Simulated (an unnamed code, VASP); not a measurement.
In3As: VASP beside the unnamed code

File INCAR:

```
SYSTEM = In3As
PREC = Accurate
ENCUT = 520
EDIFF = 1E-6
ISMEAR = 0
SIGMA = 0.1
LREAL = .False.
LASPH = .True.
NELM = 80
ALGO = Fast
ISIF = 2
LWAVE = .False.
LCHARG = .False.
GGA = PE
NBANDS = 30
```

Contents of KPOINTS:

```
Automatic mesh
0
Gamma
  6 6 6
  0 0 0
```

The input POSCAR:

```
In3As
1.0
   -2.2760452600      2.2760452600      4.5185429200
    2.2760452600     -2.2760452600      4.5185429200
    2.2760452600      2.2760452600     -4.5185429200
In As
3 1
Direct
    0.7500000000      0.2500000000      0.5000000000
    0.2500000000      0.7500000000      0.5000000000
    0.5000000000      0.5000000000      0.0000000000
    0.0000000000      0.0000000000      0.0000000000
```

Input for the unnamed code:

```yaml
crystal:
  lattice:
    - [-2.27604526, 2.27604526, 4.51854292]
    - [2.27604526, -2.27604526, 4.51854292]
    - [2.27604526, 2.27604526, -4.51854292]
  atoms:
    - { symbol: In, position: [0.75, 0.25, 0.5] }
    - { symbol: In, position: [0.25, 0.75, 0.5] }
    - { symbol: In, position: [0.5, 0.5, 0.0] }
    - { symbol: As, position: [0.0, 0.0, 0.0] }
basis:
  ecutwfc: 420
kpoints:
  mp_grid: { grid: [6, 6, 6] }
hamiltonian:
  xc: pbe
scf:
  occupations: { method: gaussian, width: 0.1 }
  lower_state_search: "off"
output:
  forces: true
  stress: true
  eigenvalues: true
```

Change from the starting cell: species swapped into the CdPd3 type (I4/mmm, No. 139).

Alike in both runs: task single point; functional PBE; k mesh 6 × 6 × 6; occupations gaussian, width 0.1 eV; no spin polarisation.

```csv
,VASP,unnamed code
version,VASP 6.6.1,unnamed code
potentials or method,"VASP PAW PBE potentials, release 64 (In_d, As)","scalar-relativistic, plane waves, PAW"
plane-wave cutoff (eV),520,420
valence electrons in the cell,44,54
```

|  | VASP | unnamed code | unnamed code less VASP |
| --- | --- | --- | --- |
| gap on the k mesh at the Fermi level (eV) | none | none | - |
| pressure (GPa) | 5.0 | 5.0 | -0.02 |
| traceless stress, the component that is largest in VASP (GPa) | -0.25 | -0.25 | 0.000 |

A gap of «none» marks a metal or a gap that the smearing closes. VASP's potentials hold 44 valence electrons a cell and the unnamed code's 54, so a difference there can come from the potentials and not from the codes.

How long it took:

|  | VASP | unnamed code |
| --- | --- | --- |
| wall time | not given | 4.6 s |
| run on | 1 core | 1 thread |
| processor | AMD EPYC 9R45 (Zen 5) | Arm Neoverse V2 |
| launch command | `mpirun -np 1 vasp_std > vasp.out` | `dft run input.yaml --threads 1 --pin off --max-ram 2560MiB --backend cpu --events-out ev --progress --plain --runs-dir out` |

Each run was timed once on a shared host, so it is rough. A time includes anything else that the run computed. The unnamed code was a development build. These times show the scale of the cost.
